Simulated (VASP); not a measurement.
# MoSeS in VASP: single point with PBEsol+D4

Aim: the single point of MoSeS with PBEsol+D4.

Program: VASP 6.6.1. These are calculated values, not measurements. Logs are shortened: lines on timing, memory, paths and dates and some standing lists are left out, and cuts for length are marked.

### 1 The cell of the first run

The cell holds a slab with vacuum, 3 atoms: a = 3.211 Å, b = 3.211 Å, c = 25.980 Å, α = 90.00°, β = 90.00°, γ = 120.00°.

### 2 Single point, PBEsol+D4

Input file INCAR:

```
SYSTEM = MoSeS
ALGO = Normal ; DIPOL = 0.5 0.5 0.345
EDIFF = 1E-6 ; ENCUT = 400
GGA = PS ; GGA_COMPAT = .FALSE.
IDIPOL = 3 ; ISIF = 2
ISMEAR = 0 ; IVDW = 13
LASPH = .TRUE. ; LCHARG = .FALSE.
LDIPOL = .TRUE. ; LREAL = .FALSE.
LWAVE = .FALSE. ; NBANDS = 20
NELM = 120 ; NELMDL = -8
PREC = Accurate ; SIGMA = 0.04
```

Input file KPOINTS:

```
k-points
0
G
  12 12 1
  0 0 0
```

Input file POSCAR:

```
MoSeS
1.0
    3.2110325081      0.0000000000      0.0000000000
   -1.6055162540      2.7808357244      0.0000000000
    0.0000000000      0.0000000000     25.9800000000
S Mo Se
1 1 1
Direct
    0.6666666667      0.3333333333      0.2839399473
    0.3333333333      0.6666666667      0.3424105628
    0.6666666667      0.3333333333      0.4075188248
```

Potentials or basis: VASP PAW PBE potentials, release 64 (S, Mo_sv, Se).

On the command line:

```sh
$ cat potpaw_PBE.64/S/POTCAR potpaw_PBE.64/Mo_sv/POTCAR potpaw_PBE.64/Se/POTCAR > POTCAR
$ mpirun -np 1 vasp_std > vasp.out
```

OUTCAR:

```text
SYSTEM = MoSeS
   EDIFF = 1E-6
   ENCUT = 400
   GGA = PS
   ISIF = 2
   ISMEAR = 0
   IVDW = 13
   LASPH = .TRUE.
   LREAL = .FALSE.
   NELM = 120
   NELMDL = -8
   PREC = Accurate

 ion  position               nearest neighbor table
   1  0.667  0.333  0.284-   2 2.40   2 2.40   2 2.40
   2  0.333  0.667  0.342-   1 2.40   1 2.40   1 2.40   3 2.51   3 2.51   3 2.51
   3  0.667  0.333  0.408-   2 2.51   2 2.51   2 2.51

  LATTYP: Found a hexagonal cell.
 ALAT       =     3.2110325081
 C/A-ratio  =     8.0908554910

  Lattice vectors:

 A1 = (   3.2110325081,   0.0000000000,   0.0000000000)
 A2 = (  -1.6055162540,   2.7808357244,   0.0000000000)
 A3 = (   0.0000000000,   0.0000000000,  25.9800000000)

Analysis of symmetry for initial positions (statically):
=====================================================================
 Subroutine PRICEL returns:
 Original cell was already a primitive cell.

 Routine SETGRP: Setting up the symmetry group for a
 hexagonal supercell.

 Subroutine GETGRP returns: Found  6 space group operations
 (whereof  6 operations were pure point group operations)
 out of a pool of 24 trial point group operations.

The static configuration has the point symmetry C_3v.

Analysis of symmetry for dynamics (positions and initial velocities):
=====================================================================
 Subroutine PRICEL returns:
 Original cell was already a primitive cell.

 Routine SETGRP: Setting up the symmetry group for a
 hexagonal supercell.

 Subroutine GETGRP returns: Found  6 space group operations
 (whereof  6 operations were pure point group operations)
 out of a pool of 24 trial point group operations.

The dynamic configuration has the point symmetry C_3v.

 Subroutine INISYM returns: Found  6 space group operations
 (whereof  6 operations are pure point group operations),
 and found     1 'primitive' translations

----------------------------------------------------------------------------------------

                                     Primitive cell

  volume of cell :     231.9846

  direct lattice vectors                    reciprocal lattice vectors
     3.211032508  0.000000000  0.000000000     0.311426308  0.179802063  0.000000000
    -1.605516254  2.780835724  0.000000000     0.000000000  0.359604126  0.000000000
     0.000000000  0.000000000 25.980000000     0.000000000  0.000000000  0.038491147

  length of vectors
     3.211032508  3.211032508 25.980000000     0.359604126  0.359604126  0.038491147

  position of ions in fractional coordinates (direct lattice)
     0.666666667  0.333333333  0.283939947
     0.333333333  0.666666667  0.342410563
     0.666666667  0.333333333  0.407518825

  ion indices of the primitive-cell ions
   primitive index   ion index
                 1           1
                 2           2
                 3           3

----------------------------------------------------------------------------------------

 KPOINTS: k-points

Automatic generation of k-mesh.
 Grid dimensions read from file:
 generate k-points for:   12   12    1

 Generating k-lattice:

  Cartesian coordinates                     Fractional coordinates (reciprocal lattice)
     0.025952192  0.014983505  0.000000000     0.083333333  0.000000000  0.000000000
     0.000000000  0.029967010  0.000000000     0.000000000  0.083333333  0.000000000
     0.000000000  0.000000000  0.038491147     0.000000000  0.000000000  1.000000000

  Length of vectors
     0.029967010  0.029967010  0.038491147

  Shift w.r.t. Gamma in fractional coordinates (k-lattice)
     0.000000000  0.000000000  0.000000000

 Subroutine IBZKPT returns following result:
 ===========================================

 Found     19 irreducible k-points:

 Following reciprocal coordinates:
            Coordinates               Weight
  0.000000  0.000000  0.000000      1.000000
  0.083333  0.000000  0.000000      6.000000
  0.166667  0.000000  0.000000      6.000000
  0.250000  0.000000  0.000000      6.000000
  0.333333  0.000000  0.000000      6.000000
  0.416667  0.000000  0.000000      6.000000
[... 11 lines left out ...]
  0.333333  0.250000  0.000000     12.000000
  0.333333  0.333333  0.000000      2.000000
   k-points           NKPTS =     19   k-points in BZ     NKDIM =     19   number of bands    NBANDS=     20
   number of dos      NEDOS =    301   number of ions     NIONS =      3
   total plane-waves  NPLWV = 103680
   dimension x,y,z NGX =    24 NGY =   24 NGZ =  180
   dimension x,y,z NGXF=    48 NGYF=   48 NGZF=  360
   ions per type =               1   1   1
   NGX,Y,Z   is equivalent  to a cutoff of  12.43, 12.43, 11.52 a.u.
   NGXF,Y,Z  is equivalent  to a cutoff of  24.85, 24.85, 23.04 a.u.
 SYSTEM =  MoSeS
   PREC   = accura    normal or accurate (medium, high low for compatibility)
   ISTART =      0    job   : 0-new  1-cont  2-samecut
   ICHARG =      2    charge: 1-file 2-atom 10-const
   ISPIN  =      1    spin polarized calculation?
   LNONCOLLINEAR =      F non collinear calculations
   LSORBIT =      F    spin-orbit coupling
   LASPH  =      T    aspherical Exc in radial PAW
   ENCUT  =  400.0 eV  29.40 Ry    5.42 a.u.   5.24  5.24 42.37*2*pi/ulx,y,z
   NELM   =    120;   NELMIN=  2; NELMDL= -8     # of ELM steps
   EDIFF  = 0.1E-05   stopping-criterion for ELM
   LREAL  =      F    real-space projection
   EDIFFG = 0.1E-04   stopping-criterion for IOM
   NSW    =      0    number of steps for IOM
   IBRION =     -1    ionic relax: 0-MD 1-quasi-New 2-CG
   NFREE  =      0    steps in history (QN), initial steepest desc. (CG)
   ISIF   =      2    stress and relaxation
   ISYM   =      2    0-nonsym 1-usesym 2-fastsym
   POTIM  = 0.5000    time-step for ionic-motion
   TEBEG  =    0.0;   TEEND  =   0.0 temperature during run
   PSTRESS=    0.0 pullay stress
   NELECT =      26.0000    total number of electrons
   NUPDOWN=      -1.0000    fix difference up-down
   EMIN   =  10.00;   EMAX   =-10.00  energy-range for DOS
   EFERMI =   0.00;   METHOD = LEGACY
   ISMEAR =     0;   SIGMA  =   0.04  broadening in eV -4-tet -1-fermi 0-gaus
   EFERMI_NEDOS =   21; number of points for ismear=-14 and -15
   IALGO  =     38    algorithm
   IMIX   =      4    mixing-type and parameters
     AMIX     =   0.40;   BMIX     =  1.00
     AMIX_MAG =   1.60;   BMIX_MAG =  1.00
  volume/ion in A,a.u.               =      77.33       521.84
  Fermi-wavevector in a.u.,A,eV,Ry     =   0.789307  1.491575  8.476515  0.623006
  Thomas-Fermi vector in A             =   1.894423
   LORBIT       =      0    0 simple, 1 ext, 2 COOP (PROOUT), +10 PAW based schemes
   GGA     = PS    functional components
   LHFCALC =     F    Hartree Fock is set to
   AEXX    =    0.0000 exact exchange contribution
   IVDW    =    13    specifies the selected vdW correction
   LEPSILON=     F    determine dielectric tensor
   LRPA    =     F    only Hartree local field effects (RPA)
 non-spin polarized calculation
 Gauss-broadening in eV      SIGMA  =   0.04
  energy-cutoff  :      400.00
  volume of cell :      231.98
 maximum number of plane-waves:      4244
 NGX is ok and might be reduce to    24
   NGX = 11   NGY = 11   NGZ = 85

 dipolmoment           0.000000      0.000000      0.000016 electrons x Angstroem

 number of electron      25.9999999 magnetization

 dipolmoment           0.000000      0.000000     -0.034616 electrons x Angstroem

 Free energy of the ion-electron system (eV)
  ---------------------------------------------------
  ext. energy  EPLUGINS =         0.00000000
  ---------------------------------------------------
  free energy    TOTEN  =       -22.47961824 eV

  energy without entropy =      -22.47961824  energy(sigma->0) =      -22.47961824

 E-fermi :  -2.5683     XC(G=0):  -3.0418

 val. band max:       -2.7446839461   @ k =   0.3333   0.3333   0.0000
 cond. band min:      -1.0736024009   @ k =   0.3333   0.3333   0.0000
 fundamental gap:      1.6710815451
 Fermi energy:        -2.5683101238

 k-point     1 :       0.0000    0.0000    0.0000
  band No.  band energies     occupation
      1     -63.4019      2.00000
      2     -37.6162      2.00000
      3     -37.3841      2.00000
      4     -37.3841      2.00000
      5     -17.0915      2.00000
      6     -15.7113      2.00000
[... 12 lines left out ...]
     19       2.8993      0.00000
     20       2.9508      0.00000

 k-point     2 :       0.0833    0.0000    0.0000
  band No.  band energies     occupation
      1     -63.3996      2.00000
      2     -37.6113      2.00000
      3     -37.4081      2.00000
      4     -37.3896      2.00000
      5     -16.9881      2.00000
      6     -15.6610      2.00000
[... 12 lines left out ...]
     19       3.0755      0.00000
     20       3.0945      0.00000

 k-point     3 :       0.1667    0.0000    0.0000
  band No.  band energies     occupation
      1     -63.3934      2.00000
      2     -37.5982      2.00000
      3     -37.4730      2.00000
      4     -37.4045      2.00000
      5     -16.6922      2.00000
      6     -15.5181      2.00000
[... 12 lines left out ...]
     19       3.4835      0.00000
     20       3.4986      0.00000

 k-point     4 :       0.2500    0.0000    0.0000
  band No.  band energies     occupation
      1     -63.3849      2.00000
      2     -37.5800      2.00000
      3     -37.5602      2.00000
      4     -37.4247      2.00000
      5     -16.2493      2.00000
      6     -15.3073      2.00000
[... 12 lines left out ...]
     19       4.0751      0.00000
     20       4.1442      0.00000

 k-point     5 :       0.3333    0.0000    0.0000
  band No.  band energies     occupation
      1     -63.3763      2.00000
      2     -37.6465      2.00000
      3     -37.5619      2.00000
      4     -37.4448      2.00000
      5     -15.7444      2.00000
      6     -15.0729      2.00000
[... 12 lines left out ...]
     19       4.6895      0.00000
     20       4.9053      0.00000

 k-point     6 :       0.4167    0.0000    0.0000
  band No.  band energies     occupation
      1     -63.3700      2.00000
      2     -37.7088      2.00000
      3     -37.5485      2.00000
      4     -37.4594      2.00000
      5     -15.3188      2.00000
      6     -14.8788      2.00000
[... 12 lines left out ...]
     19       4.7663      0.00000
     20       4.9633      0.00000

 k-point     7 :       0.5000    0.0000    0.0000
  band No.  band energies     occupation
      1     -63.3677      2.00000
      2     -37.7315      2.00000
      3     -37.5437      2.00000
      4     -37.4648      2.00000
      5     -15.1485      2.00000
      6     -14.7991      2.00000
[... 12 lines left out ...]
     19       4.9643      0.00000
     20       5.2216      0.00000
[... 162 lines left out ...]
 k-point    15 :       0.3333    0.1667    0.0000
  band No.  band energies     occupation
      1     -63.3677      2.00000
      2     -37.6881      2.00000
      3     -37.5438      2.00000
      4     -37.5095      2.00000
      5     -15.1722      2.00000
      6     -14.7914      2.00000
[... 12 lines left out ...]
     19       5.4045      0.00000
     20       5.9460      0.00000

 k-point    16 :       0.4167    0.1667    0.0000
  band No.  band energies     occupation
      1     -63.3658      2.00000
      2     -37.7032      2.00000
      3     -37.5396      2.00000
      4     -37.5189      2.00000
      5     -15.0239      2.00000
      6     -14.7164      2.00000
[... 12 lines left out ...]
     19       5.9295      0.00000
     20       6.3943      0.00000

 k-point    17 :       0.2500    0.2500    0.0000
  band No.  band energies     occupation
      1     -63.3677      2.00000
      2     -37.6677      2.00000
      3     -37.5438      2.00000
      4     -37.5304      2.00000
      5     -15.1801      2.00000
      6     -14.7887      2.00000
[... 12 lines left out ...]
     19       5.3616      0.00000
     20       5.7520      0.00000

 k-point    18 :       0.3333    0.2500    0.0000
  band No.  band energies     occupation
      1     -63.3646      2.00000
      2     -37.6720      2.00000
      3     -37.5649      2.00000
      4     -37.5371      2.00000
      5     -14.9516      2.00000
      6     -14.6666      2.00000
[... 12 lines left out ...]
     19       5.2055      0.00000
     20       6.3375      0.00000

 k-point    19 :       0.3333    0.3333    0.0000
  band No.  band energies     occupation
      1     -63.3635      2.00000
      2     -37.6465      2.00000
      3     -37.6050      2.00000
      4     -37.5347      2.00000
      5     -14.8703      2.00000
      6     -14.6166      2.00000
[... 12 lines left out ...]
     19       4.4622      0.00000
     20       6.7165      0.00000

------------------------ aborting loop because EDIFF is reached ----------------------------------------

 vacuum level on the upper side and lower side of the slab       (xc-potential included)        -0.353         0.333

  DFT-D4 for vdW energy calculation

  Edisp (eV):   -0.53347

  FORCE on cell =-STRESS in cart. coord.  units (eV):
  Direction    XX          YY          ZZ          XY          YZ          ZX
  --------------------------------------------------------------------------------------
  -------------------------------------------------------------------------------------
  Total      -0.73764    -0.73764    -0.01186    -0.00000     0.00000    -0.00000
  in kB      -5.09441    -5.09441    -0.08192    -0.00000     0.00000    -0.00000
  external pressure =       -3.42 kB  Pullay stress =        0.00 kB

 VOLUME and BASIS-vectors are now :
 -----------------------------------------------------------------------------
  energy-cutoff  :      400.00
  volume of cell :      231.98
      direct lattice vectors                 reciprocal lattice vectors
     3.211032508  0.000000000  0.000000000     0.311426308  0.179802063  0.000000000
    -1.605516254  2.780835724  0.000000000     0.000000000  0.359604126  0.000000000
     0.000000000  0.000000000 25.980000000     0.000000000  0.000000000  0.038491147

 POSITION                                       TOTAL-FORCE (eV/Angst)
 -----------------------------------------------------------------------------------
      1.60552      0.92695      7.37676         0.000000     -0.000000     -0.005932
     -0.00000      1.85389      8.89583        -0.000000      0.000000     -0.044670
      1.60552      0.92695     10.58734         0.000000      0.000000      0.050602
 -----------------------------------------------------------------------------------
    total drift:                                0.000000      0.000000      0.000648

  FREE ENERGIE OF THE ION-ELECTRON SYSTEM (eV)
  ---------------------------------------------------
  free  energy   TOTEN  =       -23.0130859273 eV

  energy  without entropy=      -23.0130859273  energy(sigma->0) =      -23.01308593

 vacuum level on the upper side and lower side of the slab         2.579         3.282
```

Wall time 76 s (1 thread of Intel Xeon (Emerald Rapids), shared host); peak memory 0.32 GiB.

Results:

- Free energy: -23.0131 eV
- Largest force: 0.051 eV/Å
- Band gap on the k mesh: 1.67 eV
- Dispersion energy per atom: -0.178 eV

Forces on the atoms (eV/Å):
```
S    0.000  0.000 -0.006
Mo   0.000  0.000 -0.045
Se   0.000  0.000  0.051
```

Levels at points of the mesh, in eV from the valence-band top:
```tsv
k point	band 9	band 10	band 11	band 12	band 13	band 14	band 15	band 16	band 17	band 18
(0.00, 0.00, 0.00)	-2.49	-1.94	-1.18	-1.18	-0.03	2.95	2.95	3.32	3.32	4.89
(0.50, 0.00, 0.00)	-3.98	-3.01	-1.89	-0.69	-0.64	2.22	2.64	3.80	4.37	5.89
```

Caveat: the PAW data sets were made with another functional, which shifts forces and pressure a little.
